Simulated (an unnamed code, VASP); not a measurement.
**One calculation of Nb, two programs**

File POSCAR:

```
Nb
1.0
    0.0000000000      2.1150000000      2.1467250000
    2.1150000000      0.0000000000      2.1467250000
    2.1150000000      2.1150000000      0.0000000000
Nb
1
Direct
    0.0000000000      0.0000000000      0.0000000000
```

INCAR.step1

```
PREC = Accurate ; ENCUT = 520
ISMEAR = 0 ; SIGMA = 0.15
LREAL = False ; LASPH = True
NELM = 80 ; NBANDS = 12
GGA = PE ; ALGO = Normal
EDIFF = 1E-4 ; LWAVE = True
LCHARG = False
```

File INCAR.step2:

```
PREC = Accurate ; ENCUT = 520
EDIFF = 1E-7 ; ISMEAR = 0
SIGMA = 0.15 ; LREAL = False
LASPH = True ; NELM = 80
ALGO = Normal ; ISIF = 2
LWAVE = False ; LCHARG = True
METAGGA = R2SCAN ; LMIXTAU = True
LELF = True ; LVHAR = True
NBANDS = 12 ; ISTART = 1
```

The input KPOINTS:

```
regular mesh
0
Gamma
  20 20 20
```

Input for the unnamed code:

```yaml
crystal:
  lattice:
    - [0.0, 2.115, 2.146725]
    - [2.115, 0.0, 2.146725]
    - [2.115, 2.115, 0.0]
  atoms:
    - { symbol: Nb, position: [0.0, 0.0, 0.0] }
basis:
  ecutwfc: 500
kpoints:
  mp_grid: { grid: [20, 20, 20] }
hamiltonian:
  xc: r2scan
scf:
  occupations: { method: gaussian, width: 0.15 }
output:
  forces: true
  stress: true
  eigenvalues: true
```

Change from the starting cell: strain +0.000 along x and y, +0.015 along z, atoms carried along.

Alike in both runs: task single point; functional r2SCAN; k mesh 20 × 20 × 20; occupations gaussian, width 0.15 eV; no spin polarisation.

|  | VASP | unnamed code |
| --- | --- | --- |
| version | VASP 6.6.1 | unnamed code |
| potentials or method | VASP PAW PBE potentials, release 64 (Nb_sv) | scalar-relativistic, plane waves, PAW |
| plane-wave cutoff (eV) | 520 | 500 |
| valence electrons in the cell | 13 | 13 |

|  | VASP | unnamed code | unnamed code less VASP |
| --- | --- | --- | --- |
| gap on the k mesh at the Fermi level (eV) | none | none | - |
| pressure (GPa) | -4.6 | -4.4 | +0.20 |
| traceless stress, the component that is largest in VASP (GPa) | 2.50 | 2.51 | +0.017 |

VASP's potentials were made for PBE, not for r2SCAN. A gap of «none» marks a metal or a gap that the smearing closes. The functional is the same, so the differences come from potentials, cutoffs and numerics.

Time and hardware:

|  | unnamed code | VASP |
| --- | --- | --- |
| wall time | 12 s | not given |
| run on | 1 thread | 1 core |
| processor | Arm Neoverse V2 | Intel Xeon 6975P-C (Granite Rapids) |
| launch command | `dft run input.yaml --threads 1 --pin off --max-ram 2560MiB --backend cpu --events-out ev --progress --plain --runs-dir out` | `mpirun -np 1 vasp_std > vasp.out` |

Each run was timed once on a host shared with other jobs, which can slow it. A run may also have computed things that aren't shown. The unnamed code was a development build. These times show the scale of the cost.
